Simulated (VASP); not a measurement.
# CsI (Fm-3m) in VASP: single point with PBE

Aim: the single point of CsI with PBE.

Everything below comes from runs of VASP 6.6.1. Logs are shortened: lines on timing, memory, paths and dates and some standing lists are left out, and cuts for length are marked.

**1. The cell of the first run**

Symmetry: Fm-3m, No. 225, cubic system. The conventional cell has a = 7.810 Å, b = 7.810 Å, c = 7.810 Å, α = 90.00°, β = 90.00°, γ = 90.00°. Within 5.1 Å of Cs (site symmetry m-3m) lie 6 I at 3.91 Å. Within 5.1 Å of I (site symmetry m-3m) lie 6 Cs at 3.91 Å.

**2. Single point, PBE**

Input file POSCAR:

```
CsI
1.0
    0.0000000000      3.9050812520      3.9050812520
    3.9050812520      0.0000000000      3.9050812520
    3.9050812520      3.9050812520      0.0000000000
Cs I
1 1
Direct
    0.0000000000      0.0000000000      0.0000000000
    0.5000000000      0.5000000000      0.5000000000
```

Input file INCAR.step1:

```
ALGO = Normal
EDIFF = 1E-6
ENCUT = 400
GGA = PE
GGA_COMPAT = F
ISIF = 2
ISMEAR = 0
LASPH = T
LCHARG = T
LORBIT = 11
LREAL = F
LWAVE = F
NBANDS = 15
NEDOS = 2001
NELM = 120
PREC = Accurate
SIGMA = 0.05
```

Input file KPOINTS.step1:

```
k-points
0
Gamma
  6 6 6
```

Input file INCAR.step2:

```
ALGO = Normal
EDIFF = 1E-6
ENCUT = 400
GGA = PE
GGA_COMPAT = F
ICHARG = 11
ISIF = 2
ISMEAR = -5
LASPH = T
LCHARG = F
LORBIT = 10
LREAL = F
LWAVE = F
NBANDS = 15
NEDOS = 1001
NELM = 120
PREC = Accurate
SIGMA = 0.05
```

Input file KPOINTS.step2:

```
k-points
0
Gamma
  9 9 9
```

Potentials or basis: VASP PAW PBE potentials, release 64 (Cs_sv, I).

Started as:

```sh
cat potpaw_PBE.64/Cs_sv/POTCAR potpaw_PBE.64/I/POTCAR > POTCAR
cp INCAR.step1 INCAR
cp KPOINTS.step1 KPOINTS
mpirun -np 1 vasp_std > vasp.out
cp INCAR.step2 INCAR
cp KPOINTS.step2 KPOINTS
mpirun -np 1 vasp_std > vasp.out
```

OUTCAR:

```text
EDIFF = 1E-6
   ENCUT = 400
   GGA = PE
   ICHARG = 11
   ISIF = 2
   ISMEAR = -5
   LASPH = T
   LORBIT = 10
   LREAL = F
   NELM = 120
   PREC = Accurate

 ion  position               nearest neighbor table
   1  0.000  0.000  0.000-
   2  0.500  0.500  0.500-

  LATTYP: Found a face centered cubic cell.
 ALAT       =     7.8101625040

  Lattice vectors:

 A1 = (   0.0000000000,   3.9050812520,   3.9050812520)
 A2 = (   3.9050812520,   0.0000000000,   3.9050812520)
 A3 = (   3.9050812520,   3.9050812520,   0.0000000000)

Analysis of symmetry for initial positions (statically):
=====================================================================
 Subroutine PRICEL returns:
 Original cell was already a primitive cell.

 Routine SETGRP: Setting up the symmetry group for a
 face centered cubic supercell.

 Subroutine GETGRP returns: Found 48 space group operations
 (whereof 48 operations were pure point group operations)
 out of a pool of 48 trial point group operations.

The static configuration has the point symmetry O_h .

Analysis of symmetry for dynamics (positions and initial velocities):
=====================================================================
 Subroutine PRICEL returns:
 Original cell was already a primitive cell.

 Routine SETGRP: Setting up the symmetry group for a
 face centered cubic supercell.

 Subroutine GETGRP returns: Found 48 space group operations
 (whereof 48 operations were pure point group operations)
 out of a pool of 48 trial point group operations.

The dynamic configuration has the point symmetry O_h .

 Subroutine INISYM returns: Found 48 space group operations
 (whereof 48 operations are pure point group operations),
 and found     1 'primitive' translations

----------------------------------------------------------------------------------------

                                     Primitive cell

  volume of cell :     119.1023

  direct lattice vectors                    reciprocal lattice vectors
     0.000000000  3.905081252  3.905081252    -0.128038309  0.128038309  0.128038309
     3.905081252  0.000000000  3.905081252     0.128038309 -0.128038309  0.128038309
     3.905081252  3.905081252  0.000000000     0.128038309  0.128038309 -0.128038309

  length of vectors
     5.522618869  5.522618869  5.522618869     0.221768856  0.221768856  0.221768856

  position of ions in fractional coordinates (direct lattice)
     0.000000000  0.000000000  0.000000000
     0.500000000  0.500000000  0.500000000

  ion indices of the primitive-cell ions
   primitive index   ion index
                 1           1
                 2           2

----------------------------------------------------------------------------------------

 KPOINTS: k-points

Automatic generation of k-mesh.
 Grid dimensions read from file:
 generate k-points for:    9    9    9

 Generating k-lattice:

  Cartesian coordinates                     Fractional coordinates (reciprocal lattice)
    -0.014226479  0.014226479  0.014226479     0.111111111  0.000000000  0.000000000
     0.014226479 -0.014226479  0.014226479     0.000000000  0.111111111  0.000000000
     0.014226479  0.014226479 -0.014226479     0.000000000  0.000000000  0.111111111

  Length of vectors
     0.024640984  0.024640984  0.024640984

  Shift w.r.t. Gamma in fractional coordinates (k-lattice)
     0.000000000  0.000000000  0.000000000

 TETIRR: Found    115 inequivalent tetrahedra from     4374

 Subroutine IBZKPT returns following result:
 ===========================================

 Found     35 irreducible k-points:

 Following reciprocal coordinates:
            Coordinates               Weight
  0.000000  0.000000  0.000000      1.000000
  0.111111  0.000000  0.000000      8.000000
  0.222222  0.000000  0.000000      8.000000
  0.333333  0.000000  0.000000      8.000000
  0.444444  0.000000  0.000000      8.000000
  0.111111  0.111111  0.000000      6.000000
[... 16 lines left out ...]
 -0.333333  0.333333  0.000000     12.000000
  0.444444  0.444444  0.000000      6.000000
 [... further k-points ...]
   k-points           NKPTS =     35   k-points in BZ     NKDIM =     35   number of bands    NBANDS=     15
   number of dos      NEDOS =   1001   number of ions     NIONS =      2
   total plane-waves  NPLWV =  46656
   dimension x,y,z NGX =    36 NGY =   36 NGZ =   36
   dimension x,y,z NGXF=    72 NGYF=   72 NGZF=   72
   ions per type =               1   1
   NGX,Y,Z   is equivalent  to a cutoff of  10.84, 10.84, 10.84 a.u.
   NGXF,Y,Z  is equivalent  to a cutoff of  21.67, 21.67, 21.67 a.u.
 SYSTEM =  unknown system
   PREC   = accura    normal or accurate (medium, high low for compatibility)
   ISTART =      0    job   : 0-new  1-cont  2-samecut
   ICHARG =     11    charge: 1-file 2-atom 10-const
   ISPIN  =      1    spin polarized calculation?
   LNONCOLLINEAR =      F non collinear calculations
   LSORBIT =      F    spin-orbit coupling
   LASPH  =      T    aspherical Exc in radial PAW
   ENCUT  =  400.0 eV  29.40 Ry    5.42 a.u.   9.01  9.01  9.01*2*pi/ulx,y,z
   NELM   =    120;   NELMIN=  2; NELMDL=  0     # of ELM steps
   EDIFF  = 0.1E-05   stopping-criterion for ELM
   LREAL  =      F    real-space projection
   EDIFFG = 0.1E-04   stopping-criterion for IOM
   NSW    =      0    number of steps for IOM
   IBRION =     -1    ionic relax: 0-MD 1-quasi-New 2-CG
   NFREE  =      0    steps in history (QN), initial steepest desc. (CG)
   ISIF   =      2    stress and relaxation
   ISYM   =      2    0-nonsym 1-usesym 2-fastsym
   POTIM  = 0.5000    time-step for ionic-motion
   TEBEG  =    0.0;   TEEND  =   0.0 temperature during run
   PSTRESS=    0.0 pullay stress
   NELECT =      16.0000    total number of electrons
   NUPDOWN=      -1.0000    fix difference up-down
   EMIN   =  10.00;   EMAX   =-10.00  energy-range for DOS
   EFERMI =   0.00;   METHOD = LEGACY
   ISMEAR =    -5;   SIGMA  =   0.05  broadening in eV -4-tet -1-fermi 0-gaus
   EFERMI_NEDOS =   21; number of points for ismear=-14 and -15
   IALGO  =     38    algorithm
   IMIX   =      4    mixing-type and parameters
     AMIX     =   0.40;   BMIX     =  1.00
     AMIX_MAG =   1.60;   BMIX_MAG =  1.00
  volume/ion in A,a.u.               =      59.55       401.87
  Fermi-wavevector in a.u.,A,eV,Ry     =   0.838445  1.584432  9.564767  0.702991
  Thomas-Fermi vector in A             =   1.952501
   LORBIT       =     10    0 simple, 1 ext, 2 COOP (PROOUT), +10 PAW based schemes
   GGA     = PE    functional components
   LHFCALC =     F    Hartree Fock is set to
   AEXX    =    0.0000 exact exchange contribution
   IVDW    =     0    specifies the selected vdW correction
   LEPSILON=     F    determine dielectric tensor
   LRPA    =     F    only Hartree local field effects (RPA)
 non-spin polarized calculation
 Fermi weights with tetrahedron method with Bloechl corrections
  energy-cutoff  :      400.00
  volume of cell :      119.10
 maximum number of plane-waves:      2185

 number of electron      16.0000001 magnetization

 Free energy of the ion-electron system (eV)
  ---------------------------------------------------
  ext. energy  EPLUGINS =         0.00000000
  ---------------------------------------------------
  free energy    TOTEN  =        -5.50629481 eV

  energy without entropy =       -5.50629481  energy(sigma->0) =       -5.50629481

 E-fermi :  -0.7255     XC(G=0):  -6.7252

 val. band max:       -0.7532636044   @ k =   0.0000   0.0000   0.0000
 cond. band min:       3.1423166316   @ k =   0.0000   0.0000   0.0000
 fundamental gap:      3.8955802360
 Fermi energy:        -0.7254649646

 k-point     1 :       0.0000    0.0000    0.0000
  band No.  band energies     occupation
      1     -20.7131      2.00000
      2     -10.9410      2.00000
      3      -7.5112      2.00000
      4      -7.5112      2.00000
      5      -7.5112      2.00000
      6      -0.7533      2.00000
      7      -0.7533      2.00000
      8      -0.7533      2.00000
      9       3.1423      0.00000
     10       4.9131      0.00000
     11       4.9131      0.00000
     12       4.9131      0.00000
     13       5.4617      0.00000
     14       5.4617      0.00000
     15       8.0734      0.00000

 k-point     2 :       0.1111    0.0000    0.0000
  band No.  band energies     occupation
      1     -20.7122      2.00000
      2     -10.9456      2.00000
      3      -7.5116      2.00000
      4      -7.5116      2.00000
      5      -7.5063      2.00000
      6      -0.8676      2.00000
      7      -0.7953      2.00000
      8      -0.7953      2.00000
      9       3.3888      0.00000
     10       4.8894      0.00000
     11       5.0278      0.00000
     12       5.0278      0.00000
     13       5.6283      0.00000
     14       5.6283      0.00000
     15       8.4090      0.00000
[... 365 lines left out ...]
      3      -7.6235      2.00000
      4      -7.5382      2.00000
      5      -7.5163      2.00000
      6      -1.2535      2.00000
      7      -1.0233      2.00000
      8      -0.9884      2.00000
      9       4.7454      0.00000
     10       5.5767      0.00000
     11       5.9814      0.00000
     12       6.5093      0.00000
     13       6.6209      0.00000
     14       7.3864      0.00000
     15       8.5238      0.00000

 k-point    24 :       0.4444    0.4444    0.0000
  band No.  band energies     occupation
      1     -20.7040      2.00000
      2     -10.9141      2.00000
      3      -7.6547      2.00000
      4      -7.5727      2.00000
      5      -7.5727      2.00000
      6      -1.0772      2.00000
      7      -0.8499      2.00000
      8      -0.8499      2.00000
      9       3.7547      0.00000
     10       5.0392      0.00000
     11       6.1929      0.00000
     12       6.6968      0.00000
     13       7.2121      0.00000
     14       7.4941      0.00000
     15       7.4941      0.00000

 [... further k-points ...]

------------------------ aborting loop because EDIFF is reached ----------------------------------------

  FORCE on cell =-STRESS in cart. coord.  units (eV):
  Direction    XX          YY          ZZ          XY          YZ          ZX
  --------------------------------------------------------------------------------------
  -------------------------------------------------------------------------------------
  Total        0.1199767      0.1199767      0.1199767     -0.0000000      0.0000000      0.0000000
  in kB        1.6139401      1.6139401      1.6139401     -0.0000000      0.0000000      0.0000000
  external PRESSURE =       1.6139401 kB  Pullay stress =       0.0000000 kB

 VOLUME and BASIS-vectors are now :
 -----------------------------------------------------------------------------
  energy-cutoff  :      400.00
  volume of cell :      119.10
      direct lattice vectors                 reciprocal lattice vectors
     0.000000000  3.905081252  3.905081252    -0.128038309  0.128038309  0.128038309
     3.905081252  0.000000000  3.905081252     0.128038309 -0.128038309  0.128038309
     3.905081252  3.905081252  0.000000000     0.128038309  0.128038309 -0.128038309

 POSITION                                       TOTAL-FORCE (eV/Angst)
 -----------------------------------------------------------------------------------
      0.00000      0.00000      0.00000         0.000000      0.000000     -0.000000
      3.90508      3.90508      3.90508         0.000000     -0.000000      0.000000
 -----------------------------------------------------------------------------------
    total drift:                                0.000000      0.000000      0.000000

  FREE ENERGIE OF THE ION-ELECTRON SYSTEM (eV)
  ---------------------------------------------------
  free  energy   TOTEN  =        -5.5062948064 eV

  energy  without entropy=       -5.5062948064  energy(sigma->0) =       -5.50629481

 total charge

# of ion       s       p       d       tot
------------------------------------------
    1        1.843   4.708   0.025   6.576
    2        1.493   2.840   0.001   4.335
--------------------------------------------------
tot          3.336   7.549   0.025  10.910
```

Wall time 47 s (1 thread of Intel Xeon 8259CL, shared host); peak memory 0.21 GiB.

What came out:

```
Valence electrons inside the program's atomic spheres : Cs 6.58; I 4.33
```

Caveat: spin-orbit coupling is left out, which moves the levels of the heavy elements.
